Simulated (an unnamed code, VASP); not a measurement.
# PbSe: VASP beside the unnamed code

```
Pb Se
1.0
     4.31279    0.00000    0.00000
     0.00000    4.31279    0.00000
     0.00000    0.00000   28.19840
Pb Se
5 5
Direct
  0.50000 0.50000 0.28370
  0.00000 0.00000 0.39185
  0.50000 0.50000 0.50000
  0.00000 0.00000 0.60815
  0.50000 0.50000 0.71630
  0.00000 0.00000 0.28370
  0.50000 0.50000 0.39185
  0.00000 0.00000 0.50000
  0.50000 0.50000 0.60815
  0.00000 0.00000 0.71630
```

Alike in both runs: task single point; functional PBEsol; k mesh 6 × 6 × 1; occupations gaussian, width 0.05 eV; no spin polarisation.

|  | VASP | unnamed code |
| --- | --- | --- |
| version | VASP 6.6.1 | unnamed code |
| potentials or method | VASP PAW PBE potentials, release 64 (Pb_d, Se) | plane-wave PAW, scalar-relativistic |
| plane-wave cutoff (eV) | 400 | 420 |
| valence electrons in the cell | 100 | 150 |

The unnamed code gave:

```
gap on the k mesh at the Fermi level (eV) : 0.61
rms of the force components (eV/Å)        : 0.162
```

Which values does VASP return?

gap on the k mesh at the Fermi level (eV): 0.61; rms of the force components (eV/Å): 0.161.

VASP's potentials were made for PBE, not for PBEsol, and the unnamed code warns of the same on its side. VASP's potentials hold 100 valence electrons a cell and the unnamed code's 150, so a difference there can come from the potentials and not from the codes.

Neither program's run includes spin-orbit coupling.

How long it took:

- unnamed code: 6.5 s of wall time on 8 threads of an Arm Neoverse V2, started by `dft run input.yaml --threads 8 --pin off --max-ram 18432MiB --backend cpu --events-out ev --progress --plain --runs-dir out`.

Each time is that of a single run on a host shared with other jobs, which can slow it. A time includes anything else that the run computed. The unnamed code was a development build. These times show the scale of the cost.
